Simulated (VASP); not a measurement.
# Zr (P-1) in VASP: single point with PBEsol

Aim: the single point of Zr with PBEsol.

Program: VASP 6.6.1. These are calculated values, not measurements. Logs are shortened: lines on timing, memory, paths and dates and some standing lists are left out, and cuts for length are marked.

### Step 1. The cell of the first run

The typed cell holds 2 atoms: a = 3.232 Å, b = 3.232 Å, c = 5.147 Å, α = 90.00°, β = 90.00°, γ = 120.00°.

### Step 2. Single point, PBEsol (atom 1 (Zr) moved by (-0.300, -0.300) A along [1 1 0] and z)

Contents of INCAR:

```
SYSTEM = Zr
ALGO = Normal
EDIFF = 1E-6
ENCUT = 500
GGA = PS
GGA_COMPAT = .False.
ISIF = 2
ISMEAR = 0
LASPH = .True.
LCHARG = .False.
LREAL = .False.
LWAVE = .False.
NBANDS = 19
NELM = 120
PREC = Accurate
SIGMA = 0.15
```

Contents of KPOINTS:

```
k-points
0
Gamma
  18 18 10
  0 0 0
```

Contents of POSCAR:

```
Zr
1.0
    3.2319982225      0.0000000000      0.0000000000
   -1.6159991112      2.7989925657      0.0000000000
    0.0000000000      0.0000000000      5.1470000000
Zr
2
Direct
    0.2298040309      0.5908779572      0.1917136196
    0.6666666667      0.3333333333      0.7500000000
```

Potentials or basis: VASP PAW PBE potentials, release 64 (Zr_sv).

The run is started by

```console
$ cat potpaw_PBE.64/Zr_sv/POTCAR > POTCAR
$ mpirun -np 1 vasp_std > vasp.out
```

OUTCAR:

```text
SYSTEM = Zr
   EDIFF = 1E-6
   ENCUT = 500
   GGA = PS
   ISIF = 2
   ISMEAR = 0
   LASPH = .True.
   LREAL = .False.
   NELM = 120
   PREC = Accurate

 ion  position               nearest neighbor table
   1  0.230  0.591  0.192-   2 2.77   2 3.01   2 3.09   2 3.28   2 3.48   2 3.55
   2  0.667  0.333  0.750-   1 2.77   1 3.01   1 3.09   1 3.28   1 3.48   1 3.55

  LATTYP: Found a hexagonal cell.
 ALAT       =     3.2319982225
 C/A-ratio  =     1.5925132521

  Lattice vectors:

 A1 = (   3.2319982225,   0.0000000000,   0.0000000000)
 A2 = (  -1.6159991112,   2.7989925657,   0.0000000000)
 A3 = (   0.0000000000,   0.0000000000,   5.1470000000)

Analysis of symmetry for initial positions (statically):
=====================================================================
 Subroutine PRICEL returns:
 Original cell was already a primitive cell.

 Routine SETGRP: Setting up the symmetry group for a
 hexagonal supercell.

 Subroutine GETGRP returns: Found  2 space group operations
 (whereof  1 operations were pure point group operations)
 out of a pool of 24 trial point group operations.

The static configuration has the point symmetry C_1 .
 The point group associated with its full space group is S_2 .

Analysis of symmetry for dynamics (positions and initial velocities):
=====================================================================
 Subroutine PRICEL returns:
 Original cell was already a primitive cell.

 Routine SETGRP: Setting up the symmetry group for a
 hexagonal supercell.

 Subroutine GETGRP returns: Found  2 space group operations
 (whereof  1 operations were pure point group operations)
 out of a pool of 24 trial point group operations.

The dynamic configuration has the point symmetry C_1 .
 The point group associated with its full space group is S_2 .

 Subroutine INISYM returns: Found  2 space group operations
 (whereof  1 operations are pure point group operations),
 and found     1 'primitive' translations

----------------------------------------------------------------------------------------

                                     Primitive cell

  volume of cell :      46.5615

  direct lattice vectors                    reciprocal lattice vectors
     3.231998223  0.000000000  0.000000000     0.309406111  0.178635701  0.000000000
    -1.615999111  2.798992566  0.000000000     0.000000000  0.357271403  0.000000000
     0.000000000  0.000000000  5.147000000     0.000000000  0.000000000  0.194287935

  length of vectors
     3.231998223  3.231998222  5.147000000     0.357271403  0.357271403  0.194287935

  position of ions in fractional coordinates (direct lattice)
     0.229804031  0.590877957  0.191713620
     0.666666667  0.333333333  0.750000000

  ion indices of the primitive-cell ions
   primitive index   ion index
                 1           1
                 2           2

----------------------------------------------------------------------------------------

 KPOINTS: k-points

Automatic generation of k-mesh.
 Grid dimensions read from file:
 generate k-points for:   18   18   10

 Generating k-lattice:

  Cartesian coordinates                     Fractional coordinates (reciprocal lattice)
     0.017189228  0.009924206  0.000000000     0.055555556  0.000000000  0.000000000
     0.000000000  0.019848411  0.000000000     0.000000000  0.055555556  0.000000000
     0.000000000  0.000000000  0.019428793     0.000000000  0.000000000  0.100000000

  Length of vectors
     0.019848411  0.019848411  0.019428793

  Shift w.r.t. Gamma in fractional coordinates (k-lattice)
     0.000000000  0.000000000  0.000000000

 Subroutine IBZKPT returns following result:
 ===========================================

 Found   1624 irreducible k-points:

 Following reciprocal coordinates:
            Coordinates               Weight
  0.000000  0.000000  0.000000      1.000000
  0.055556 -0.000000  0.000000      2.000000
  0.000000  0.055556  0.000000      2.000000
 -0.055556  0.055556  0.000000      2.000000
  0.111111 -0.000000  0.000000      2.000000
  0.000000  0.111111  0.000000      2.000000
[... 16 lines left out ...]
  0.444444  0.000000  0.000000      2.000000
  0.000000  0.444444  0.000000      2.000000
 [... further k-points ...]
   k-points           NKPTS =   1624   k-points in BZ     NKDIM =   1624   number of bands    NBANDS=     19
   number of dos      NEDOS =    301   number of ions     NIONS =      2
   total plane-waves  NPLWV =  23040
   dimension x,y,z NGX =    24 NGY =   24 NGZ =   40
   dimension x,y,z NGXF=    48 NGYF=   48 NGZF=   80
   ions per type =               2
   NGX,Y,Z   is equivalent  to a cutoff of  12.35, 12.35, 12.92 a.u.
   NGXF,Y,Z  is equivalent  to a cutoff of  24.69, 24.69, 25.84 a.u.
 SYSTEM =  Zr
   PREC   = accura    normal or accurate (medium, high low for compatibility)
   ISTART =      0    job   : 0-new  1-cont  2-samecut
   ICHARG =      2    charge: 1-file 2-atom 10-const
   ISPIN  =      1    spin polarized calculation?
   LNONCOLLINEAR =      F non collinear calculations
   LSORBIT =      F    spin-orbit coupling
   LASPH  =      T    aspherical Exc in radial PAW
   ENCUT  =  500.0 eV  36.75 Ry    6.06 a.u.   5.89  5.89  9.38*2*pi/ulx,y,z
   NELM   =    120;   NELMIN=  2; NELMDL= -5     # of ELM steps
   EDIFF  = 0.1E-05   stopping-criterion for ELM
   LREAL  =      F    real-space projection
   EDIFFG = 0.1E-04   stopping-criterion for IOM
   NSW    =      0    number of steps for IOM
   IBRION =     -1    ionic relax: 0-MD 1-quasi-New 2-CG
   NFREE  =      0    steps in history (QN), initial steepest desc. (CG)
   ISIF   =      2    stress and relaxation
   ISYM   =      2    0-nonsym 1-usesym 2-fastsym
   POTIM  = 0.5000    time-step for ionic-motion
   TEBEG  =    0.0;   TEEND  =   0.0 temperature during run
   PSTRESS=    0.0 pullay stress
   NELECT =      24.0000    total number of electrons
   NUPDOWN=      -1.0000    fix difference up-down
   EMIN   =  10.00;   EMAX   =-10.00  energy-range for DOS
   EFERMI =   0.00;   METHOD = LEGACY
   ISMEAR =     0;   SIGMA  =   0.15  broadening in eV -4-tet -1-fermi 0-gaus
   EFERMI_NEDOS =   21; number of points for ismear=-14 and -15
   IALGO  =     38    algorithm
   IMIX   =      4    mixing-type and parameters
     AMIX     =   0.40;   BMIX     =  1.00
     AMIX_MAG =   1.60;   BMIX_MAG =  1.00
  volume/ion in A,a.u.               =      23.28       157.11
  Fermi-wavevector in a.u.,A,eV,Ry     =   1.312612  2.480476 23.442147  1.722949
  Thomas-Fermi vector in A             =   2.442992
   LORBIT       =      0    0 simple, 1 ext, 2 COOP (PROOUT), +10 PAW based schemes
   GGA     = PS    functional components
   LHFCALC =     F    Hartree Fock is set to
   AEXX    =    0.0000 exact exchange contribution
   IVDW    =     0    specifies the selected vdW correction
   LEPSILON=     F    determine dielectric tensor
   LRPA    =     F    only Hartree local field effects (RPA)
 non-spin polarized calculation
 Gauss-broadening in eV      SIGMA  =   0.15
  energy-cutoff  :      500.00
  volume of cell :       46.56
 maximum number of plane-waves:      1196
   NGX = 11   NGY = 11   NGZ = 19

 number of electron      24.0000000 magnetization

 Free energy of the ion-electron system (eV)
  ---------------------------------------------------
  ext. energy  EPLUGINS =         0.00000000
  ---------------------------------------------------
  free energy    TOTEN  =       -17.91428212 eV

  energy without entropy =      -17.89162448  energy(sigma->0) =      -17.90295330

 E-fermi :   8.7668     XC(G=0): -11.1647

 val. band max:        8.7665310919   @ k =  -0.1667  -0.4444   0.2000
 cond. band min:       8.7672754125   @ k =   0.2778   0.0556   0.5000
 fundamental gap:      0.0007443206
 Fermi energy:         8.7668231201

 k-point     1 :       0.0000    0.0000    0.0000
  band No.  band energies     occupation
      1     -39.9170      2.00000
      2     -39.6756      2.00000
      3     -18.5807      2.00000
      4     -17.6394      2.00000
      5     -17.5149      2.00000
      6     -17.4531      2.00000
[... 11 lines left out ...]
     18      11.9551      0.00000
     19      12.6579      0.00000

 k-point     2 :       0.0556   -0.0000    0.0000
  band No.  band energies     occupation
      1     -39.9127      2.00000
      2     -39.6748      2.00000
      3     -18.5715      2.00000
      4     -17.6651      2.00000
      5     -17.5297      2.00000
      6     -17.4496      2.00000
[... 11 lines left out ...]
     18      11.7884      0.00000
     19      12.8421      0.00000

 k-point     3 :       0.0000    0.0556    0.0000
  band No.  band energies     occupation
      1     -39.9133      2.00000
      2     -39.6741      2.00000
      3     -18.5734      2.00000
      4     -17.6484      2.00000
      5     -17.5438      2.00000
      6     -17.4667      2.00000
[... 11 lines left out ...]
     18      11.8410      0.00000
     19      13.0203      0.00000

 k-point     4 :      -0.0556    0.0556    0.0000
  band No.  band energies     occupation
      1     -39.9131      2.00000
      2     -39.6744      2.00000
      3     -18.5727      2.00000
      4     -17.6562      2.00000
      5     -17.5335      2.00000
      6     -17.4665      2.00000
[... 11 lines left out ...]
     18      11.8371      0.00000
     19      12.8920      0.00000

 k-point     5 :       0.1111   -0.0000    0.0000
  band No.  band energies     occupation
      1     -39.9001      2.00000
      2     -39.6726      2.00000
      3     -18.5452      2.00000
      4     -17.7351      2.00000
      5     -17.5640      2.00000
      6     -17.4598      2.00000
[... 11 lines left out ...]
     18      11.5233      0.00000
     19      13.1698      0.00000

 k-point     6 :       0.0000    0.1111    0.0000
  band No.  band energies     occupation
      1     -39.9028      2.00000
      2     -39.6699      2.00000
      3     -18.5526      2.00000
      4     -17.6823      2.00000
      5     -17.6089      2.00000
      6     -17.5113      2.00000
[... 11 lines left out ...]
     18      11.6600      0.00000
     19      13.5745      0.00000

 k-point     7 :      -0.1111    0.1111    0.0000
  band No.  band energies     occupation
      1     -39.9018      2.00000
      2     -39.6709      2.00000
      3     -18.5497      2.00000
      4     -17.7112      2.00000
      5     -17.5742      2.00000
      6     -17.5098      2.00000
[... 11 lines left out ...]
     18      11.6064      0.00000
     19      13.2626      0.00000

 k-point     8 :       0.1667   -0.0000    0.0000
  band No.  band energies     occupation
      1     -39.8804      2.00000
      2     -39.6698      2.00000
      3     -18.5052      2.00000
      4     -17.8340      2.00000
      5     -17.6074      2.00000
      6     -17.5375      2.00000
[... 256 lines left out ...]
 k-point    20 :       0.3889   -0.0000    0.0000
  band No.  band energies     occupation
      1     -39.7664      2.00000
      2     -39.6753      2.00000
      3     -18.4204      2.00000
      4     -18.1921      2.00000
      5     -17.8215      2.00000
      6     -17.7696      2.00000
[... 11 lines left out ...]
     18      13.5109      0.00000
     19      14.1160      0.00000

 k-point    21 :       0.0000    0.3889    0.0000
  band No.  band energies     occupation
      1     -39.8041      2.00000
      2     -39.6381      2.00000
      3     -18.3916      2.00000
      4     -18.2510      2.00000
      5     -17.8846      2.00000
      6     -17.7898      2.00000
[... 11 lines left out ...]
     18      13.5083      0.00000
     19      14.1483      0.00000

 k-point    22 :      -0.3889    0.3889    0.0000
  band No.  band energies     occupation
      1     -39.7922      2.00000
      2     -39.6499      2.00000
      3     -18.3789      2.00000
      4     -18.2662      2.00000
      5     -17.8741      2.00000
      6     -17.7482      2.00000
[... 11 lines left out ...]
     18      13.4948      0.00000
     19      13.8174      0.00000

 k-point    23 :       0.4444    0.0000    0.0000
  band No.  band energies     occupation
      1     -39.7419      2.00000
      2     -39.6848      2.00000
      3     -18.4467      2.00000
      4     -18.2275      2.00000
      5     -17.7990      2.00000
      6     -17.7838      2.00000
[... 11 lines left out ...]
     18      14.1669      0.00000
     19      14.1977      0.00000

 k-point    24 :       0.0000    0.4444    0.0000
  band No.  band energies     occupation
      1     -39.7919      2.00000
      2     -39.6354      2.00000
      3     -18.3823      2.00000
      4     -18.3165      2.00000
      5     -17.9116      2.00000
      6     -17.8028      2.00000
[... 11 lines left out ...]
     18      13.8961      0.00000
     19      14.2133      0.00000

 [... further k-points ...]

------------------------ aborting loop because EDIFF is reached ----------------------------------------

  FORCE on cell =-STRESS in cart. coord.  units (eV):
  Direction    XX          YY          ZZ          XY          YZ          ZX
  --------------------------------------------------------------------------------------
  -------------------------------------------------------------------------------------
  Total       -0.0799415     -1.0394965      0.5543214      0.6097001      0.1021820      0.1603598
  in kB       -2.7507789    -35.7689830     19.0741510     20.9797279      3.5160740      5.5179664
  external PRESSURE =      -6.4818703 kB  Pullay stress =       0.0000000 kB

 VOLUME and BASIS-vectors are now :
 -----------------------------------------------------------------------------
  energy-cutoff  :      500.00
  volume of cell :       46.56
      direct lattice vectors                 reciprocal lattice vectors
     3.231998223  0.000000000  0.000000000     0.309406111  0.178635701  0.000000000
    -1.615999111  2.798992566  0.000000000     0.000000000  0.357271403  0.000000000
     0.000000000  0.000000000  5.147000000     0.000000000  0.000000000  0.194287935

 POSITION                                       TOTAL-FORCE (eV/Angst)
 -----------------------------------------------------------------------------------
     -0.21213      1.65386      0.98675         0.166954      0.124407      1.568551
      1.61600      0.93300      3.86025        -0.166954     -0.124407     -1.568551
 -----------------------------------------------------------------------------------
    total drift:                                0.000001      0.000001     -0.000003

  FREE ENERGIE OF THE ION-ELECTRON SYSTEM (eV)
  ---------------------------------------------------
  free  energy   TOTEN  =       -17.9142821176 eV

  energy  without entropy=      -17.8916244823  energy(sigma->0) =      -17.90295330
```

It took 12 min on 1 thread of AMD EPYC 7R13 (Zen 3), shared host; peak memory 1 GiB.

What came out:

```
Free energy            : -17.9143 eV
Pressure               : -0.6 GPa
Largest force          : 1.582 eV/Å
Band gap on the k mesh : zero (bands 12 and 13 overlap by 1.23 eV)
```

Forces in eV/Å, atoms in the order of the input:
```
Zr   0.167  0.124  1.569
Zr  -0.167 -0.124 -1.569
```

Stress tensor (GPa, compression positive):
```
-0.28  2.10  0.55
 2.10 -3.58  0.35
 0.55  0.35  1.91
```

Levels at points of the mesh, in eV from the Fermi level:
| k point | band 10 | band 11 | band 12 | band 13 | band 14 | band 15 |
| --- | --- | --- | --- | --- | --- | --- |
| (0.00, 0.00, 0.00) | -3.04 | 0.22 | 0.70 | 0.90 | 1.09 | 1.42 |
| (0.50, 0.00, 0.00) | -2.08 | -1.39 | -0.23 | 0.07 | 0.63 | 1.42 |
| (0.00, 0.50, 0.00) | -2.62 | -2.21 | 0.09 | 0.40 | 1.34 | 2.15 |
| (0.50, 0.50, 0.00) | -2.49 | -2.01 | 0.00 | 0.56 | 1.00 | 1.82 |
| (0.00, 0.00, 0.50) | -3.76 | -0.90 | 0.56 | 0.61 | 0.79 | 0.79 |
| (0.50, 0.00, 0.50) | -2.80 | -1.41 | -0.44 | 1.63 | 1.88 | 1.89 |
| (0.00, 0.50, 0.50) | -2.51 | -1.53 | -0.76 | 1.35 | 1.52 | 2.33 |
| (0.50, 0.50, 0.50) | -2.62 | -1.50 | -0.80 | 1.51 | 1.65 | 2.41 |

Caveat: the cell differs from its parent crystal (atom 1 (Zr) moved by (-0.300, -0.300) A along [1 1 0] and z); the stress differs along the axes, from -4 to 2 GPa; the PAW data sets were made with another functional, which shifts forces and pressure a little.
